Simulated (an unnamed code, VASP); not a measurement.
One calculation of NaTaO, two programs

```
Na Ta O
1.0
     2.10728   -2.10796    0.00000
     2.10728    2.10796    0.00000
     0.00000    0.00000    6.57157
Na Ta O
1 1 1
Cartesian
  0.0000 0.0000 0.0000
  0.0000 0.0000 3.2858
  2.1073 0.0000 3.2858
```

Alike in both runs: functional PBE; k mesh 6 × 6 × 4; occupations gaussian, width 0.2 eV; no spin polarisation.

The unnamed code relaxed the structure, and its values are those at the end. VASP's run is a single point on that final structure, the one shown.

|  | VASP | unnamed code |
| --- | --- | --- |
| version | VASP 6.6.1 | unnamed code |
| potentials or method | VASP PAW PBE potentials, release 64 (Na_sv, Ta_sv_GW, O) | scalar-relativistic, plane waves, PAW |
| plane-wave cutoff (eV) | 1130 | 420 |
| valence electrons in the cell | 28 | 28 |

The unnamed code gave:

- gap on the k mesh at the Fermi level (eV): none
- pressure (GPa): 0.0

Task: Estimate VASP's values.

Result: gap on the k mesh at the Fermi level (eV): none; pressure (GPa): -0.1.

A gap of «none» marks a metal or a gap that the smearing closes.

Neither program's run includes spin-orbit coupling.

Cost of the runs:

|  | unnamed code | VASP |
| --- | --- | --- |
| wall time | 29 s | not given |
| run on | 1 thread | 1 core |
| processor | Arm Neoverse V1 | AMD EPYC 7R13 (Zen 3) |
| launch command | `dft run input.yaml --threads 1 --pin off --max-ram 2560MiB --backend cpu --events-out ev --progress --plain --runs-dir out` | `mpirun -np 1 vasp_std > vasp.out` |

Each run was timed once on a shared host, so it is rough. The unnamed code's time covers its whole relaxation, of 12 steps. The unnamed code was a development build.
